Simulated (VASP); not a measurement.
# Mg in VASP: settings compared

Aim: see how the results for Mg move with the level of theory and the settings. Levels: PBEsol+D4, BLYP, PBE, LDA. Tasks: elastic constants, single point, band structure.

All numbers are computed with VASP 6.6.1; they aren't measurements. Logs are shortened: lines on timing, memory, paths and dates and some standing lists are left out, and cuts for length are marked.

## Step 1: The cell of the first run

The structure is cubic, space group Im-3m (No. 229). Conventional cell: a = 3.291 Å, b = 3.291 Å, c = 3.291 Å, α = 90.00°, β = 90.00°, γ = 90.00°. Within 3.8 Å of Mg (site symmetry m-3m) lie 14 Mg at 2.85 to 3.29 Å.

This isn't the form of Mg at room conditions, which is hcp.

## Step 2: Elastic constants, PBEsol+D4 (17.83 Å³/atom)

INCAR

```
SYSTEM = Mg
  PREC = Accurate
  ENCUT = 600
  EDIFF = 1E-8
  ISMEAR = -1
  SIGMA = 0.05
  LREAL = .False.
  LASPH = .True.
  NELM = 120
  ALGO = Normal
  ISIF = 3
  LWAVE = .False.
  LCHARG = .True.
  GGA = PS
  IVDW = 13
  NBANDS = 7
  IBRION = 6
  NFREE = 2
  POTIM = 0.015
  NSW = 1
  GGA_COMPAT = .False.
```

KPOINTS

```
Automatic mesh
0
Gamma
  7 7 7
  0 0 0
```

POSCAR

```
Mg
1.0
   -1.6456887800      1.6456887800      1.6456887800
    1.6456887800     -1.6456887800      1.6456887800
    1.6456887800      1.6456887800     -1.6456887800
Mg
1
Direct
    0.0000000000      0.0000000000      0.0000000000
```

Potentials or basis: VASP PAW PBE potentials, release 64 (Mg).

On the command line:

```sh
cat potpaw_PBE.64/Mg/POTCAR > POTCAR
mpirun -np 1 vasp_std > vasp.out
```

OUTCAR:

```text
SYSTEM = Mg
   PREC = Accurate
   ENCUT = 600
   EDIFF = 1E-8
   ISMEAR = -1
   LREAL = .False.
   LASPH = .True.
   NELM = 120
   ISIF = 3
   GGA = PS
   IVDW = 13
   IBRION = 6
   NFREE = 2
   POTIM = 0.015
   NSW = 1

 ion  position               nearest neighbor table
   1  0.000  0.000  0.000-

  LATTYP: Found a body centered cubic cell.
 ALAT       =     3.2913775600

  Lattice vectors:

 A1 = (  -1.6456887800,   1.6456887800,   1.6456887800)
 A2 = (   1.6456887800,  -1.6456887800,   1.6456887800)
 A3 = (   1.6456887800,   1.6456887800,  -1.6456887800)

Analysis of symmetry for initial positions (statically):
=====================================================================
 Subroutine PRICEL returns:
 Original cell was already a primitive cell.

 Routine SETGRP: Setting up the symmetry group for a
 body centered cubic supercell.

 Subroutine GETGRP returns: Found 48 space group operations
 (whereof 48 operations were pure point group operations)
 out of a pool of 48 trial point group operations.

The static configuration has the point symmetry O_h .

Analysis of symmetry for dynamics (positions and initial velocities):
=====================================================================
 Subroutine PRICEL returns:
 Original cell was already a primitive cell.

 Routine SETGRP: Setting up the symmetry group for a
 body centered cubic supercell.

 Subroutine GETGRP returns: Found 48 space group operations
 (whereof 48 operations were pure point group operations)
 out of a pool of 48 trial point group operations.

The dynamic configuration has the point symmetry O_h .

 Subroutine INISYM returns: Found 48 space group operations
 (whereof 48 operations are pure point group operations),
 and found     1 'primitive' translations

----------------------------------------------------------------------------------------

                                     Primitive cell

  volume of cell :      17.8280

  direct lattice vectors                    reciprocal lattice vectors
    -1.645688780  1.645688780  1.645688780     0.000000000  0.303824153  0.303824153
     1.645688780 -1.645688780  1.645688780     0.303824153  0.000000000  0.303824153
     1.645688780  1.645688780 -1.645688780     0.303824153  0.303824153  0.000000000

  length of vectors
     2.850416580  2.850416580  2.850416580     0.429672238  0.429672238  0.429672238

  position of ions in fractional coordinates (direct lattice)
     0.000000000  0.000000000  0.000000000

  ion indices of the primitive-cell ions
   primitive index   ion index
                 1           1

----------------------------------------------------------------------------------------

 KPOINTS: Automatic mesh

Automatic generation of k-mesh.
 Grid dimensions read from file:
 generate k-points for:    7    7    7

 Generating k-lattice:

  Cartesian coordinates                     Fractional coordinates (reciprocal lattice)
     0.000000000  0.043403450  0.043403450     0.142857143  0.000000000  0.000000000
     0.043403450  0.000000000  0.043403450     0.000000000  0.142857143  0.000000000
     0.043403450  0.043403450  0.000000000     0.000000000  0.000000000  0.142857143

  Length of vectors
     0.061381748  0.061381748  0.061381748

  Shift w.r.t. Gamma in fractional coordinates (k-lattice)
     0.000000000  0.000000000  0.000000000

 Subroutine IBZKPT returns following result:
 ===========================================

 Found     20 irreducible k-points:

 Following reciprocal coordinates:
            Coordinates               Weight
  0.000000  0.000000  0.000000      1.000000
  0.142857  0.000000  0.000000     12.000000
  0.285714  0.000000  0.000000     12.000000
  0.428571  0.000000  0.000000     12.000000
  0.142857  0.142857  0.000000     24.000000
  0.285714  0.142857  0.000000     48.000000
[... 12 lines left out ...]
 -0.428571 -0.428571  0.285714      8.000000
 -0.428571  0.428571  0.428571      6.000000
   k-points           NKPTS =     20   k-points in BZ     NKDIM =     20   number of bands    NBANDS=      7
   number of dos      NEDOS =    301   number of ions     NIONS =      1
   total plane-waves  NPLWV =  13824
   dimension x,y,z NGX =    24 NGY =   24 NGZ =   24
   dimension x,y,z NGXF=    48 NGYF=   48 NGZF=   48
   ions per type =               1
   NGX,Y,Z   is equivalent  to a cutoff of  14.00, 14.00, 14.00 a.u.
   NGXF,Y,Z  is equivalent  to a cutoff of  28.00, 28.00, 28.00 a.u.
 SYSTEM =  Mg
   PREC   = accura    normal or accurate (medium, high low for compatibility)
   ISTART =      0    job   : 0-new  1-cont  2-samecut
   ICHARG =      2    charge: 1-file 2-atom 10-const
   ISPIN  =      1    spin polarized calculation?
   LNONCOLLINEAR =      F non collinear calculations
   LSORBIT =      F    spin-orbit coupling
   LASPH  =      T    aspherical Exc in radial PAW
   ENCUT  =  600.0 eV  44.10 Ry    6.64 a.u.   5.69  5.69  5.69*2*pi/ulx,y,z
   NELM   =    120;   NELMIN=  2; NELMDL= -5     # of ELM steps
   EDIFF  = 0.1E-07   stopping-criterion for ELM
   LREAL  =      F    real-space projection
   EDIFFG = 0.1E-06   stopping-criterion for IOM
   NSW    =     49    number of steps for IOM
   IBRION =      6    ionic relax: 0-MD 1-quasi-New 2-CG
   NFREE  =      2    steps in history (QN), initial steepest desc. (CG)
   ISIF   =      3    stress and relaxation
   ISYM   =      2    0-nonsym 1-usesym 2-fastsym
   POTIM  = 0.0150    time-step for ionic-motion
   TEBEG  =    0.0;   TEEND  =   0.0 temperature during run
   PSTRESS=    0.0 pullay stress
   NELECT =       2.0000    total number of electrons
   NUPDOWN=      -1.0000    fix difference up-down
   EMIN   =  10.00;   EMAX   =-10.00  energy-range for DOS
   EFERMI =   0.00;   METHOD = LEGACY
   ISMEAR =    -1;   SIGMA  =   0.05  broadening in eV -4-tet -1-fermi 0-gaus
   EFERMI_NEDOS =   21; number of points for ismear=-14 and -15
   IALGO  =     38    algorithm
   IMIX   =      4    mixing-type and parameters
     AMIX     =   0.40;   BMIX     =  1.00
     AMIX_MAG =   1.60;   BMIX_MAG =  1.00
  volume/ion in A,a.u.               =      17.83       120.31
  Fermi-wavevector in a.u.,A,eV,Ry     =   0.789558  1.492047  8.481887  0.623401
  Thomas-Fermi vector in A             =   1.894723
   LORBIT       =      0    0 simple, 1 ext, 2 COOP (PROOUT), +10 PAW based schemes
   GGA     = PS    functional components
   LHFCALC =     F    Hartree Fock is set to
   AEXX    =    0.0000 exact exchange contribution
   IVDW    =    13    specifies the selected vdW correction
   LEPSILON=     F    determine dielectric tensor
   LRPA    =     F    only Hartree local field effects (RPA)
 finite differences with symmetry
 non-spin polarized calculation
  energy-cutoff  :      600.00
  volume of cell :       17.83
 maximum number of plane-waves:       603
   NGX = 11   NGY = 11   NGZ = 11

--------------------------------------- Ionic step        1  -------------------------------------------

 number of electron       2.0000000 magnetization

 Free energy of the ion-electron system (eV)
  ---------------------------------------------------
  ext. energy  EPLUGINS =         0.00000000
  ---------------------------------------------------
  free energy    TOTEN  =        -1.56777340 eV

  energy without entropy =       -1.56535246  energy(sigma->0) =       -1.56656293

------------------------ aborting loop because EDIFF is reached ----------------------------------------

  DFT-D4 for vdW energy calculation

  Edisp (eV):   -0.05633

  FORCE on cell =-STRESS in cart. coord.  units (eV):
  Direction    XX          YY          ZZ          XY          YZ          ZX
  --------------------------------------------------------------------------------------
  -------------------------------------------------------------------------------------
  Total       1.43913     1.43913     1.43913     0.00000    -0.00000    -0.00000
  in kB     129.33252   129.33252   129.33252     0.00000    -0.00000    -0.00000
  external pressure =      129.33 kB  Pullay stress =        0.00 kB
[... 94 lines left out ...]
  FREE ENERGIE OF THE ION-ELECTRON SYSTEM (eV)
  ---------------------------------------------------
  free  energy   TOTEN  =        -1.6012245699 eV

  energy  without entropy=       -1.5989281995  energy(sigma->0) =       -1.60007638

[... ionic steps 4 to 12 ...]

--------------------------------------- Ionic step       13  -------------------------------------------

 number of electron       2.0000000 magnetization

------------------------ aborting loop because EDIFF is reached ----------------------------------------

  DFT-D4 for vdW energy calculation

  Edisp (eV):   -0.05633
[... 67 lines left out ...]
  energy  without entropy=       -1.6216855686  energy(sigma->0) =       -1.62289604

--------------------------------------- Ionic step       15  -------------------------------------------

 number of electron       2.0000000 magnetization

 Free energy of the ion-electron system (eV)
  ---------------------------------------------------
  ext. energy  EPLUGINS =         0.00000000
  ---------------------------------------------------
  free energy    TOTEN  =        -1.56777342 eV

  energy without entropy =       -1.56535247  energy(sigma->0) =       -1.56656295

 E-fermi :   3.7411     XC(G=0):  -9.3700

 val. band max:        3.5892343772   @ k =  -0.4286  -0.4286   0.1429
 cond. band min:       4.5565272278   @ k =  -0.4286  -0.4286   0.1429
 fundamental gap:      0.9672928506
 Fermi energy:         3.7410950524

 k-point     1 :       0.0000    0.0000    0.0000
  band No.  band energies     occupation
      1      -4.0376      2.00000
      2      18.8674      0.00000
      3      18.8674      0.00000
      4      18.8674      0.00000
      5      21.1844      0.00000
      6      21.1844      0.00000
      7      22.6350      0.00000
[... 220 lines left out ...]
  FREE ENERGIE OF THE ION-ELECTRON SYSTEM (eV)
  ---------------------------------------------------
  free  energy   TOTEN  =        -1.6241065204 eV

  energy  without entropy=       -1.6216855746  energy(sigma->0) =       -1.62289605

 INTERNAL STRAIN TENSORS FROM STRAINED CELLS
 ============================================

 INTERNAL STRAIN TENSOR FOR ION    1 for displacements in x,y,z  (eV/Angst):
          X           Y           Z          XY          YZ          ZX
  --------------------------------------------------------------------------------
  x     0.00000    -0.00000     0.00000    -0.00000     0.00000     0.00000
  y    -0.00000     0.00000     0.00000     0.00000    -0.00000    -0.00000
  z     0.00000     0.00000     0.00000    -0.00000     0.00000     0.00000

 INTERNAL STRAIN TENSORS FROM DISPLACED ATOMS
 ============================================

 INTERNAL STRAIN TENSOR FOR ION    1 for displacements in x,y,z  (eV/Angst):
          X           Y           Z          XY          YZ          ZX
  --------------------------------------------------------------------------------
  x     0.00000     0.00000     0.00000     0.00000     0.00000     0.00000
  y     0.00000     0.00000     0.00000     0.00000     0.00000     0.00000
  z     0.00000     0.00000     0.00000     0.00000     0.00000     0.00000

 Eigenvectors and eigenvalues of the dynamical matrix
 ----------------------------------------------------

   1 f  =    0.000000 THz     0.000000 2PiTHz    0.000000 cm-1     0.000000 meV
             X         Y         Z           dx          dy          dz
      0.000000  0.000000  0.000000     1.000000    0.000000    0.000000

   2 f  =    0.000000 THz     0.000000 2PiTHz    0.000000 cm-1     0.000000 meV
             X         Y         Z           dx          dy          dz
      0.000000  0.000000  0.000000     0.000000    1.000000    0.000000

   3 f  =    0.000000 THz     0.000000 2PiTHz    0.000000 cm-1     0.000000 meV
             X         Y         Z           dx          dy          dz
      0.000000  0.000000  0.000000     0.000000    0.000000    1.000000

--------------------------------------------------------------------------------------------------------

 ELASTIC MODULI CONTR FROM IONIC RELAXATION (kBar)
 Direction    XX          YY          ZZ          XY          YZ          ZX
 --------------------------------------------------------------------------------
 XX           0.0000      0.0000      0.0000      0.0000      0.0000      0.0000
 YY           0.0000      0.0000      0.0000      0.0000      0.0000      0.0000
 ZZ           0.0000      0.0000      0.0000      0.0000      0.0000      0.0000
 XY           0.0000      0.0000      0.0000      0.0000      0.0000      0.0000
 YZ           0.0000      0.0000      0.0000      0.0000      0.0000      0.0000
 ZX           0.0000      0.0000      0.0000      0.0000      0.0000      0.0000
 --------------------------------------------------------------------------------

 TOTAL ELASTIC MODULI (kBar)
 Direction    XX          YY          ZZ          XY          YZ          ZX
 --------------------------------------------------------------------------------
 XX         853.6442    641.8803    641.8803      0.0000     -0.0000      0.0000
 YY         641.8803    853.6442    641.8803      0.0000      0.0000     -0.0000
 ZZ         641.8803    641.8803    853.6442     -0.0000      0.0000     -0.0000
 XY           0.0000      0.0000     -0.0000    865.3239     -0.0000      0.0000
 YZ          -0.0000      0.0000      0.0000     -0.0000    865.3239      0.0000
 ZX           0.0000     -0.0000     -0.0000      0.0000      0.0000    865.3239
 --------------------------------------------------------------------------------
```

Run time: 75 s. Hardware: 1 thread of AMD EPYC 7R43 (Zen 3), shared host; peak memory 0.13 GiB.

What came out:

* Elastic constants C11, C12, C44: 98, 77, 87 GPa
* Voigt bulk modulus: 84 GPa
* Dispersion energy per atom: -0.056 eV

Elastic tensor in Voigt notation (GPa, in the Cartesian axes of the cell as first typed):
```
98 77 77  0  0  0
77 98 77  0  0  0
77 77 98  0  0  0
 0  0  0 87  0  0
 0  0  0  0 87  0
 0  0  0  0  0 87
```

Clamped-ion elastic tensor (GPa):
```
98 77 77  0  0  0
77 98 77  0  0  0
77 77 98  0  0  0
 0  0  0 87  0  0
 0  0  0  0 87  0
 0  0  0  0  0 87
```

Pressure term: the cell is under a pressure of 12.9 GPa, the mean of the first three numbers on the first "in kB" line of OUTCAR. With IBRION = 6, VASP's tables follow a convention in which the nine constants of the upper-left block (C11, C12, …, C33) lack the cell's pressure, while stability, moduli and sound speeds follow from the slopes of stress against strain, which include it. So 12.9 GPa was added to those nine, and the others, such as C44, are unchanged. That makes C11 98 GPa in place of 85, and the Voigt bulk modulus 84 GPa in place of 71. The table in the OUTCAR excerpt is as VASP printed it.

Caveat: the k points lie up to 0.39 Å⁻¹ apart; the cell is under stress, which shifts elastic constants; the PAW data sets were made with another functional, which shifts forces and pressure a little.

## Step 3: Single point, BLYP, collinear spin (the cell strained at random)

POSCAR

```
Mg
1.0
   -1.7148990000      1.8136910000      1.8158330000
    1.7151180000     -1.7724880000      1.7748480000
    1.7311010000      1.7886900000     -1.7746300000
Mg
1
Direct
    0.0056170000     -0.0118850000     -0.0353380000
```

INCAR.step1

```
  PREC = Accurate
  ENCUT = 520
  EDIFF = 1E-7
  ISMEAR = -1
  SIGMA = 0.1
  LREAL = False
  LASPH = True
  NELM = 150
  ALGO = Normal
  ISIF = 2
  LWAVE = False
  LCHARG = True
  ISPIN = 2
  MAGMOM = 1
  NUPDOWN = 1.0
  GGA = B5
  ALDAX = 1.0
  AGGAX = 1.0
  AGGAC = 1.0
  ALDAC = 0.0
  NBANDS = 11
```

KPOINTS.step1

```
regular mesh
0
Gamma
  11 11 11
```

INCAR.step2

```
  PREC = Accurate
  ENCUT = 520
  EDIFF = 1E-7
  ISMEAR = -5
  SIGMA = 0.1
  LREAL = False
  LASPH = True
  NELM = 150
  ALGO = Normal
  ISIF = 2
  LWAVE = False
  LCHARG = False
  ISPIN = 2
  MAGMOM = 1
  LORBIT = 10
  NUPDOWN = 1.0
  GGA = B5
  ALDAX = 1.0
  AGGAX = 1.0
  AGGAC = 1.0
  ALDAC = 0.0
  NBANDS = 11
  NEDOS = 1001
  ICHARG = 11
```

KPOINTS.step2

```
regular mesh
0
Gamma
  17 17 17
```

Potentials or basis: VASP PAW PBE potentials, release 64 (Mg).

On the command line:

```sh
cat potpaw_PBE.64/Mg/POTCAR > POTCAR
cp INCAR.step1 INCAR
cp KPOINTS.step1 KPOINTS
mpirun -np 1 vasp_std > vasp.out
cp INCAR.step2 INCAR
cp KPOINTS.step2 KPOINTS
mpirun -np 1 vasp_std > vasp.out
```

Wall time 3.7 min (1 thread of Intel Xeon 6975P-C (Granite Rapids), shared host); peak memory 0.87 GiB.

It converged, with:

```
Net moment                                            : 1.00 μB per cell
Site moments                                          : Mg +0.17 μB
Valence electrons inside the program's atomic spheres : Mg 0.37
```

Caveat: the cell differs from its parent crystal (the cell strained at random); the PAW data sets were made with another functional, which shifts forces and pressure a little; the total moment is fixed, so each spin has its own Fermi level.

(Part 1 of 2 ends here.)
